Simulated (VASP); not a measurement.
# LaAgS2 in VASP: settings compared

LaAgS2 is run at these levels: PBEsol, r2SCAN+rVV10; tasks: single point.

Everything below comes from runs of VASP 6.6.1. Logs are shortened: lines on timing, memory, paths and dates and some standing lists are left out, and cuts for length are marked.

**1. The cell of the first run**

The structure is tetragonal, space group P4/nmm (No. 129). The conventional cell has a = 3.925 Å, b = 3.925 Å, c = 11.620 Å, α = 90.00°, β = 90.00°, γ = 90.00°. Ag (site symmetry 4mm) has 6 S at 2.65 to 3.24 Å within 3.5 Å. S (site symmetry 4mm) has 5 Ag at 2.65 to 2.78 Å and 1 La at 2.67 Å within 3.5 Å. Within 3.7 Å of S (site symmetry 4mm) lie 5 La at 2.85 to 3.06 Å and 1 Ag at 3.24 Å and 4 S at 3.69 Å. Within 3.5 Å of La (site symmetry 4mm) lie 6 S at 2.67 to 3.06 Å.

**2. Single point, PBEsol**

Contents of INCAR:

```
ALGO = Normal ; EDIFF = 1E-7
ENCUT = 520 ; GGA = PS
ISIF = 2 ; ISMEAR = -1
LASPH = T ; LCHARG = F
LREAL = F ; LWAVE = F
NBANDS = 44 ; NELM = 60
PREC = Accurate ; SIGMA = 0.03
```

Contents of KPOINTS:

```
k-points
0
Gamma
  6 6 2
```

Contents of POSCAR:

```
LaAgS2
1.0
    3.9251246421      0.0000000000      0.0000000000
    0.0000000000      3.9251246421      0.0000000000
    0.0000000000      0.0000000000     11.6200219778
Ag S La
2 4 2
Direct
    0.5000000000      0.0000000000      0.8839096531
    0.0000000000      0.5000000000      0.1160903469
    0.5000000000      0.0000000000      0.1118632086
    0.0000000000      0.5000000000      0.3950822735
    0.5000000000      0.0000000000      0.6049177265
    0.0000000000      0.5000000000      0.8881367914
    0.5000000000      0.0000000000      0.3412852753
    0.0000000000      0.5000000000      0.6587147247
```

Potentials or basis: VASP PAW PBE potentials, release 64 (Ag, S, La).

Run with:

```console
cat potpaw_PBE.64/Ag/POTCAR potpaw_PBE.64/S/POTCAR potpaw_PBE.64/La/POTCAR > POTCAR
mpirun -np 1 vasp_std > vasp.out
```

OUTCAR:

```text
EDIFF = 1E-7
   ENCUT = 520
   GGA = PS
   ISIF = 2
   ISMEAR = -1
   LASPH = T
   LREAL = F
   NELM = 60
   PREC = Accurate

 ion  position               nearest neighbor table
   1  0.500  0.000  0.884-   3 2.65   6 2.78   6 2.78   6 2.78   6 2.78
   2  0.000  0.500  0.116-   6 2.65   3 2.78   3 2.78   3 2.78   3 2.78
   3  0.500  0.000  0.112-   1 2.65   7 2.67   2 2.78   2 2.78   2 2.78   2 2.78
   4  0.000  0.500  0.395-   7 2.85   7 2.85   7 2.85   7 2.85   8 3.06
   5  0.500  0.000  0.605-   8 2.85   8 2.85   8 2.85   8 2.85   7 3.06
   6  0.000  0.500  0.888-   2 2.65   8 2.67   1 2.78   1 2.78   1 2.78   1 2.78
   7  0.500  0.000  0.341-   3 2.67   4 2.85   4 2.85   4 2.85   4 2.85   5 3.06
   8  0.000  0.500  0.659-   6 2.67   5 2.85   5 2.85   5 2.85   5 2.85   4 3.06

  LATTYP: Found a simple tetragonal cell.
 ALAT       =     3.9251246421
 C/A-ratio  =     2.9604211426

  Lattice vectors:

 A1 = (   3.9251246421,   0.0000000000,   0.0000000000)
 A2 = (   0.0000000000,   3.9251246421,   0.0000000000)
 A3 = (   0.0000000000,   0.0000000000,  11.6200219778)

Analysis of symmetry for initial positions (statically):
=====================================================================
 Subroutine PRICEL returns:
 Original cell was already a primitive cell.

 Routine SETGRP: Setting up the symmetry group for a
 simple tetragonal supercell.

 Subroutine GETGRP returns: Found 16 space group operations
 (whereof  8 operations were pure point group operations)
 out of a pool of 16 trial point group operations.

The static configuration has the point symmetry D_2d.
 The point group associated with its full space group is D_4h.

Analysis of symmetry for dynamics (positions and initial velocities):
=====================================================================
 Subroutine PRICEL returns:
 Original cell was already a primitive cell.

 Routine SETGRP: Setting up the symmetry group for a
 simple tetragonal supercell.

 Subroutine GETGRP returns: Found 16 space group operations
 (whereof  8 operations were pure point group operations)
 out of a pool of 16 trial point group operations.

The dynamic configuration has the point symmetry D_2d.
 The point group associated with its full space group is D_4h.

 Subroutine INISYM returns: Found 16 space group operations
 (whereof  8 operations are pure point group operations),
 and found     1 'primitive' translations

----------------------------------------------------------------------------------------

                                     Primitive cell

  volume of cell :     179.0251

  direct lattice vectors                    reciprocal lattice vectors
     3.925124642  0.000000000  0.000000000     0.254768980  0.000000000  0.000000000
     0.000000000  3.925124642  0.000000000     0.000000000  0.254768980  0.000000000
     0.000000000  0.000000000 11.620021978     0.000000000  0.000000000  0.086058357

  length of vectors
     3.925124642  3.925124642 11.620021978     0.254768980  0.254768980  0.086058357

  position of ions in fractional coordinates (direct lattice)
     0.500000000  0.000000000  0.883909653
     0.000000000  0.500000000  0.116090347
     0.500000000  0.000000000  0.111863209
     0.000000000  0.500000000  0.395082274
     0.500000000  0.000000000  0.604917726
     0.000000000  0.500000000  0.888136791
     0.500000000  0.000000000  0.341285275
     0.000000000  0.500000000  0.658714725

  ion indices of the primitive-cell ions
   primitive index   ion index
                 1           1
                 2           2
                 3           3
                 4           4
                 5           5
                 6           6
                 7           7
                 8           8

----------------------------------------------------------------------------------------

 KPOINTS: k-points

Automatic generation of k-mesh.
 Grid dimensions read from file:
 generate k-points for:    6    6    2

 Generating k-lattice:

  Cartesian coordinates                     Fractional coordinates (reciprocal lattice)
     0.042461497  0.000000000  0.000000000     0.166666667  0.000000000  0.000000000
     0.000000000  0.042461497  0.000000000     0.000000000  0.166666667  0.000000000
     0.000000000  0.000000000  0.043029179     0.000000000  0.000000000  0.500000000

  Length of vectors
     0.042461497  0.042461497  0.043029179

  Shift w.r.t. Gamma in fractional coordinates (k-lattice)
     0.000000000  0.000000000  0.000000000

 Subroutine IBZKPT returns following result:
 ===========================================

 Found     20 irreducible k-points:

 Following reciprocal coordinates:
            Coordinates               Weight
  0.000000  0.000000  0.000000      1.000000
  0.166667  0.000000  0.000000      4.000000
  0.333333  0.000000  0.000000      4.000000
  0.500000  0.000000  0.000000      2.000000
  0.166667  0.166667  0.000000      4.000000
[... 46 lines left out ...]
   LORBIT       =      0    0 simple, 1 ext, 2 COOP (PROOUT), +10 PAW based schemes
   GGA     = PS    functional components
   LHFCALC =     F    Hartree Fock is set to
   AEXX    =    0.0000 exact exchange contribution
   IVDW    =     0    specifies the selected vdW correction
   LEPSILON=     F    determine dielectric tensor
   LRPA    =     F    only Hartree local field effects (RPA)
 non-spin polarized calculation
  energy-cutoff  :      520.00
  volume of cell :      179.03
 maximum number of plane-waves:      4860
 NGX is ok and might be reduce to    30
   NGX = 15   NGY = 15   NGZ = 43

 number of electron      68.0000021 magnetization

 Free energy of the ion-electron system (eV)
  ---------------------------------------------------
  ext. energy  EPLUGINS =         0.00000000
  ---------------------------------------------------
  free energy    TOTEN  =       -44.61033673 eV

  energy without entropy =      -44.60476189  energy(sigma->0) =      -44.60754931

 E-fermi :   6.8355     XC(G=0): -10.4148

 val. band max:        6.8350986469   @ k =   0.3333   0.0000   0.0000
 cond. band min:       7.1514779573   @ k =   0.1667   0.0000   0.0000
 fundamental gap:      0.3163793104
 Fermi energy:         6.8354792297

 k-point     1 :       0.0000    0.0000    0.0000
  band No.  band energies     occupation
      1     -25.5432      2.00000
      2     -25.5275      2.00000
      3      -9.8697      2.00000
      4      -9.5142      2.00000
      5      -9.2129      2.00000
      6      -9.2129      2.00000
[... 36 lines left out ...]
     43       9.2740      0.00000
     44       9.3882      0.00000

 k-point     2 :       0.1667    0.0000    0.0000
  band No.  band energies     occupation
      1     -25.5296      2.00000
      2     -25.5160      2.00000
      3      -9.8814      2.00000
      4      -9.5347      2.00000
      5      -9.4988      2.00000
      6      -9.4204      2.00000
[... 36 lines left out ...]
     43       9.3888      0.00000
     44       9.4434      0.00000

 k-point     3 :       0.3333    0.0000    0.0000
  band No.  band energies     occupation
      1     -25.5015      2.00000
      2     -25.4936      2.00000
      3     -10.1186      2.00000
      4     -10.0474      2.00000
      5      -9.5708      2.00000
      6      -9.4887      2.00000
[... 36 lines left out ...]
     43       9.5428      0.00000
     44       9.5625      0.00000

 k-point     4 :       0.5000    0.0000    0.0000
  band No.  band energies     occupation
      1     -25.4848      2.00000
      2     -25.4848      2.00000
      3     -10.2815      2.00000
      4     -10.2815      2.00000
      5      -9.5160      2.00000
      6      -9.5160      2.00000
[... 694 lines left out ...]
     43       9.3670      0.00000
     44       9.5244      0.00000

 k-point    19 :       0.5000    0.3333    0.5000
  band No.  band energies     occupation
      1     -25.4512      2.00000
      2     -25.4512      2.00000
      3      -9.9080      2.00000
      4      -9.9080      2.00000
      5      -9.5798      2.00000
      6      -9.5798      2.00000
[... 36 lines left out ...]
     43       9.4688      0.00000
     44       9.4698      0.00000

 k-point    20 :       0.5000    0.5000    0.5000
  band No.  band energies     occupation
      1     -25.4399      2.00000
      2     -25.4399      2.00000
      3      -9.7729      2.00000
      4      -9.7729      2.00000
      5      -9.7002      2.00000
      6      -9.7002      2.00000
[... 36 lines left out ...]
     43       9.5039      0.00000
     44       9.5454      0.00000

------------------------ aborting loop because EDIFF is reached ----------------------------------------

  FORCE on cell =-STRESS in cart. coord.  units (eV):
  Direction    XX          YY          ZZ          XY          YZ          ZX
  --------------------------------------------------------------------------------------
  -------------------------------------------------------------------------------------
  Total       -0.1013886     -0.1013886      0.0135549      0.0000000      0.0000000      0.0000000
  in kB       -0.9073728     -0.9073728      0.1213090      0.0000000      0.0000000      0.0000000
  external PRESSURE =      -0.5644789 kB  Pullay stress =       0.0000000 kB

 VOLUME and BASIS-vectors are now :
 -----------------------------------------------------------------------------
  energy-cutoff  :      520.00
  volume of cell :      179.03
      direct lattice vectors                 reciprocal lattice vectors
     3.925124642  0.000000000  0.000000000     0.254768980  0.000000000  0.000000000
     0.000000000  3.925124642  0.000000000     0.000000000  0.254768980  0.000000000
     0.000000000  0.000000000 11.620021978     0.000000000  0.000000000  0.086058357

 POSITION                                       TOTAL-FORCE (eV/Angst)
 -----------------------------------------------------------------------------------
      1.96256      0.00000     10.27105        -0.000000      0.000000     -0.005773
      0.00000      1.96256      1.34897         0.000000      0.000000      0.005773
      1.96256      0.00000      1.29985         0.000000      0.000000      0.003357
      0.00000      1.96256      4.59086         0.000000     -0.000000     -0.004738
      1.96256      0.00000      7.02916        -0.000000      0.000000      0.004738
      0.00000      1.96256     10.32017         0.000000      0.000000     -0.003357
      1.96256      0.00000      3.96574         0.000000      0.000000     -0.001345
      0.00000      1.96256      7.65428         0.000000     -0.000000      0.001345
 -----------------------------------------------------------------------------------
    total drift:                                0.000000      0.000000      0.000000

  FREE ENERGIE OF THE ION-ELECTRON SYSTEM (eV)
  ---------------------------------------------------
  free  energy   TOTEN  =       -44.6103367340 eV

  energy  without entropy=      -44.6047618917  energy(sigma->0) =      -44.60754931
```

It took 4.2 min on 1 thread of AMD EPYC 7R13 (Zen 3), shared host; peak memory 0.33 GiB.

Results:

```yaml
Free_energy: -44.6103 eV
Pressure: -0.1 GPa
Largest_force: 0.006 eV/Å
Band_gap_on_the_k_mesh: zero (bands 34 and 35 overlap by 1.18 eV)
```

Forces in eV/Å, atoms in the order of the input:
```
Ag   0.000  0.000 -0.006
Ag   0.000  0.000  0.006
S    0.000  0.000  0.003
S    0.000  0.000 -0.005
S    0.000  0.000  0.005
S    0.000  0.000 -0.003
La   0.000  0.000 -0.001
La   0.000  0.000  0.001
```

Caveat: the PAW data sets were made with another functional, which shifts forces and pressure a little; spin-orbit coupling is left out, which moves the levels of the heavy elements.

**3. Single point, PBEsol**

This run uses another cell than the first one, of 22.45 Å³/atom.

Contents of INCAR:

```
ALGO     = Normal         # electronic algorithm
EDIFF    = 1E-7           # SCF threshold, eV
ENCUT    = 520            # plane-wave cutoff, eV
GGA      = PS             # functional
ISIF     = 2              # what is computed and relaxed
ISMEAR   = -1             # smearing method
LASPH    = True           # aspherical terms in the spheres
LCHARG   = False          # write CHGCAR
LREAL    = False          # projectors in reciprocal space
LWAVE    = False          # write WAVECAR
NBANDS   = 44             # bands
NELM     = 60             # most SCF steps
PREC     = Accurate       # precision mode
SIGMA    = 0.05           # smearing width, eV
```

Contents of KPOINTS:

```
k-points
0
Gamma
  4 4 2
```

Contents of POSCAR:

```
LaAgS2
1.0
    3.9340981048      0.0000598637     -0.0068809313
    0.0001089034      3.9340745647     -0.0032897822
   -0.0206022360     -0.0103096845     11.6050295767
Ag S La
2 4 2
Direct
    0.4966125246     -0.0057132969      0.8851793068
    0.0029694703      0.4971041281      0.1172128883
    0.5017445015     -0.0031960965      0.1126241291
   -0.0033980643      0.5001038489      0.3951570490
    0.4994293920      0.0014931064      0.6072198117
   -0.0024193297      0.4949109530      0.8897567808
    0.4958245562     -0.0001285625      0.3405082554
    0.0001208681      0.5019775227      0.6618736188
```

Potentials or basis: VASP PAW PBE potentials, release 64 (Ag, S, La).

Run with:

```console
cat potpaw_PBE.64/Ag/POTCAR potpaw_PBE.64/S/POTCAR potpaw_PBE.64/La/POTCAR > POTCAR
mpirun -np 1 vasp_std > vasp.out
```

It took 3.9 min on 1 thread of AMD EPYC 7R13 (Zen 3), shared host; peak memory 0.33 GiB.

Results (log left out):

* Free energy: -44.6310 eV
* Pressure: -0.1 GPa
* Largest force: 0.012 eV/Å
* Band gap on the k mesh: zero (bands 34 and 35 overlap by 1.21 eV)

Forces on the atoms (eV/Å):
```
Ag  -0.001  0.000 -0.006
Ag   0.000  0.001  0.006
S    0.000  0.001  0.012
S    0.000  0.000 -0.001
S    0.000 -0.001  0.001
S    0.000  0.001 -0.012
La   0.001  0.000 -0.008
La   0.000 -0.001  0.008
```

Levels at points of the mesh, in eV from the Fermi level:
```csv
k point,band 32,band 33,band 34,band 35,band 36,band 37
"(0.00, 0.00, 0.00)",-1.73,-1.64,-1.64,-1.20,-0.71,0.44
"(0.50, 0.00, 0.00)",-1.49,0.00,0.00,1.50,1.50,1.78
"(0.00, 0.50, 0.00)",-1.49,0.00,0.00,1.50,1.50,1.78
"(0.50, 0.50, 0.00)",-2.53,-2.21,-2.21,1.05,1.05,1.34
"(0.00, 0.00, 0.50)",-1.74,-1.63,-1.63,-1.20,-0.71,0.95
"(0.50, 0.00, 0.50)",-0.93,0.00,0.01,1.44,1.45,1.78
"(0.00, 0.50, 0.50)",-0.93,0.00,0.01,1.44,1.45,1.78
"(0.50, 0.50, 0.50)",-2.69,-2.13,-2.13,1.32,1.33,1.40
```

Caveat: the k points lie up to 0.40 Å⁻¹ apart, too coarse for converged energies and pressures of a metal; the PAW data sets were made with another functional, which shifts forces and pressure a little; spin-orbit coupling is left out, which moves the levels of the heavy elements.

**4. Single point, r2SCAN+rVV10**

This run uses another cell than the first one, of 23.41 Å³/atom.

Contents of POSCAR:

```
LaAgS2
1.0
    3.9884507663      0.0000000000      0.0000000000
    0.0000000000      3.9884507663      0.0000000000
    0.0000000000      0.0000000000     11.7740175900
Ag S La
2 4 2
Direct
    0.5000000000      0.0000000000      0.8882791571
    0.0000000000      0.5000000000      0.1117208429
    0.5000000000      0.0000000000      0.1158708465
    0.0000000000      0.5000000000      0.3936016607
    0.5000000000      0.0000000000      0.6063983393
    0.0000000000      0.5000000000      0.8841291535
    0.5000000000      0.0000000000      0.3413874506
    0.0000000000      0.5000000000      0.6586125494
```

Contents of INCAR.step1:

```
SYSTEM = LaAgS2
ALGO = Normal ; EDIFF = 1E-4
ENCUT = 520 ; GGA = PE
ISMEAR = -1 ; LASPH = .TRUE.
LCHARG = .FALSE. ; LREAL = .FALSE.
LWAVE = .TRUE. ; NBANDS = 44
NELM = 100 ; PREC = Accurate
SIGMA = 0.03
```

Contents of INCAR.step2:

```
SYSTEM = LaAgS2
ALGO = Normal ; BPARAM = 11.95
CPARAM = 0.0093 ; EDIFF = 1E-6
ENCUT = 520 ; ISIF = 2
ISMEAR = -1 ; ISTART = 1
IVDW_NL = 2 ; LASPH = .TRUE.
LCHARG = .FALSE. ; LMIXTAU = .TRUE.
LREAL = .FALSE. ; LUSE_VDW = .TRUE.
LWAVE = .FALSE. ; METAGGA = R2SCAN
NBANDS = 44 ; NELM = 100
PREC = Accurate ; SIGMA = 0.03
```

Contents of KPOINTS:

```
k-points
0
G
  6 6 2
  0 0 0
```

Run with:

```console
cat potpaw_PBE.64/Ag/POTCAR potpaw_PBE.64/S/POTCAR potpaw_PBE.64/La/POTCAR > POTCAR
cp INCAR.step1 INCAR
mpirun -np 1 vasp_std > vasp.out
cp INCAR.step2 INCAR
mpirun -np 1 vasp_std > vasp.out
```

Wall time 17 min (1 thread of AMD EPYC 7R13 (Zen 3), shared host); peak memory 0.66 GiB.

The run converged. Its results:

```
Free energy            : -144.0655 eV
Pressure               : 0.0 GPa
Largest force          : 0.013 eV/Å
Band gap on the k mesh : zero (bands 34 and 35 overlap by 0.85 eV)
```

Forces in eV/Å, atoms in the order of the input:
```
Ag   0.000  0.000 -0.003
Ag   0.000  0.000  0.003
S    0.000  0.000  0.013
S    0.000  0.000 -0.002
S    0.000  0.000  0.002
S    0.000  0.000 -0.013
La   0.000  0.000  0.005
La   0.000  0.000 -0.005
```

Levels at points of the mesh, in eV from the Fermi level:
```tsv
k point	band 31	band 32	band 33	band 34	band 35	band 36	band 37	band 38
(0.00, 0.00, 0.00)	-2.10	-1.41	-1.41	-1.36	-0.70	-0.21	1.12	1.60
(0.50, 0.00, 0.00)	-1.34	-1.34	0.14	0.14	2.01	2.01	2.23	2.23
(0.50, 0.50, 0.00)	-2.30	-2.30	-1.93	-1.93	1.68	1.68	1.72	1.72
(0.00, 0.00, 0.50)	-2.11	-1.40	-1.40	-1.32	-0.70	-0.21	1.46	1.85
(0.50, 0.00, 0.50)	-0.86	-0.86	0.15	0.15	1.98	1.98	2.23	2.23
(0.50, 0.50, 0.50)	-2.33	-2.33	-1.83	-1.83	1.72	1.72	1.95	1.95
```

Caveat: the PAW data sets were made with another functional, which shifts forces and pressure a little; spin-orbit coupling is left out, which moves the levels of the heavy elements.

**5. Summary**

```csv
level,cell,k mesh,smearing,gap on the mesh (eV),pressure (GPa),largest force (eV/Å)
PBEsol,"a = 3.925, b = 3.925, c = 11.620 Å, 8 atoms, atomic positions A",6 × 6 × 2,fermi-dirac 0.03 eV,none,-0.1,0.01
PBEsol,"a = 3.934, b = 3.934, c = 11.605 Å, angles 90.1, 90.2, 90.0°, 8 atoms, atomic positions B",4 × 4 × 2,fermi-dirac 0.05 eV,none,-0.1,0.01
r2SCAN+rVV10,"a = 3.988, b = 3.988, c = 11.774 Å, 8 atoms, atomic positions C",6 × 6 × 2,fermi-dirac 0.03 eV,none,0.0,0.01
```

Alike in all rows: task single point; potentials or basis VASP PAW PBE potentials, release 64 (Ag, S, La); no spin polarisation; cutoff (eV) 520.

Caveats: some runs use coarse meshes; the PAW data sets were made with another functional, which shifts forces and pressure a little; spin-orbit coupling is left out, which moves the levels of the heavy elements.

Absolute energies hang on the potentials; compare differences alone.
